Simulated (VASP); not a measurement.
Write the native input for VASP 6.6.1 that does the following.

```
Task                   : single point
Functional             : r2SCAN
Potentials or basis    : VASP PAW PBE potentials, release 64 (Mo_sv)
Cutoff                 : 520 eV
k mesh                 : 22 × 22 × 22
Occupations            : gaussian, width 0.15 eV
Spin                   : no spin polarisation
Dipole correction      : no
Further INCAR settings : ALGO = Normal; EDIFF = 1e-07; NBANDS = 13
```

The system is Mo.

```
Mo
1.0
    -1.52387    1.52387    1.61813
     1.52387   -1.52387    1.61813
     1.52387    1.52387   -1.61813
Mo
1
Direct
  0.00000 0.00000 0.00000
```

This cell differs from its parent crystal: strain -0.030 along x and y, +0.030 along z.

These files were run (other wordings do the same):

POSCAR

```
Mo
1.0
   -1.5238700000      1.5238700000      1.6181300000
    1.5238700000     -1.5238700000      1.6181300000
    1.5238700000      1.5238700000     -1.6181300000
Mo
1
Direct
    0.0000000000      0.0000000000      0.0000000000
```

INCAR.step1

```
ALGO = Normal
EDIFF = 1E-4
ENCUT = 520
GGA = PE
ISMEAR = 0
LASPH = T
LCHARG = F
LREAL = F
LWAVE = T
NBANDS = 13
NELM = 60
PREC = Accurate
SIGMA = 0.15
```

INCAR.step2

```
ALGO = Normal
EDIFF = 1E-7
ENCUT = 520
ISIF = 2
ISMEAR = 0
ISTART = 1
LASPH = T
LCHARG = F
LMIXTAU = T
LREAL = F
LWAVE = F
METAGGA = R2SCAN
NBANDS = 13
NELM = 60
PREC = Accurate
SIGMA = 0.15
```

KPOINTS

```
k-points
0
Gamma
  22 22 22
```

Potentials or basis: VASP PAW PBE potentials, release 64 (Mo_sv).

Launch:

```console
$ cat potpaw_PBE.64/Mo_sv/POTCAR > POTCAR
$ cp INCAR.step1 INCAR
$ mpirun -np 1 vasp_std > vasp.out
$ cp INCAR.step2 INCAR
$ mpirun -np 1 vasp_std > vasp.out
```

Results of the run:

| Property | Result |
| --- | --- |
| Pressure | 13.6 GPa |
| Band gap on the k mesh | zero (bands 7 and 8 overlap by 5.41 eV) |

Caveat: the cell differs from its parent crystal (strain -0.030 along x and y, +0.030 along z); the stress differs along the axes, from 0 to 20 GPa; the PAW data sets were made with another functional, which shifts forces and pressure a little.

It took 6.9 min on 1 thread of Intel(R) Xeon(R) Platinum 8488C (Sapphire Rapids) (shared host), peak memory 0.25 GiB.
